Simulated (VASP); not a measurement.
A run of VASP 6.6.1 is set up as follows.

The input INCAR:

```
ALGO = Normal ; EDIFF = 1E-7
ENCUT = 520 ; GGA = PS
ISIF = 2 ; ISMEAR = 0
LASPH = True ; LCHARG = False
LREAL = False ; LWAVE = False
NBANDS = 16 ; NELM = 100
PREC = Accurate ; SIGMA = 0.01
```

File KPOINTS:

```
k-points
0
Gamma
  8 8 8
```

POSCAR

```
GaN
1.0
    0.0000000000      2.1085153689      2.1085153689
    2.1085153689      0.0000000000      2.1085153689
    2.1085153689      2.1085153689      0.0000000000
Ga N
1 1
Direct
    0.5000000000      0.5000000000      0.5000000000
    0.0000000000      0.0000000000      0.0000000000
```

Potentials or basis: VASP PAW PBE potentials, release 64 (Ga_d, N).

Command:

```bash
$ cat potpaw_PBE.64/Ga_d/POTCAR potpaw_PBE.64/N/POTCAR > POTCAR
$ mpirun -np 1 vasp_std > vasp.out
```

Problem. Estimate the pressure.

Solution. 0.9 GPa.

Problem. What does it give for the band gap on the k mesh?

Solution. 0.57 eV (least direct gap 2.84 eV).

Caveat: the PAW data sets were made with another functional, which shifts forces and pressure a little. A k mesh can miss the band edges.

Cost: the PBEsol single point behind this (2 atoms in its input) took 7.7 s of wall time on one MPI rank of Intel Xeon Platinum 8259CL (Skylake/Cascade Lake). The host was shared with other jobs, which can slow a run.
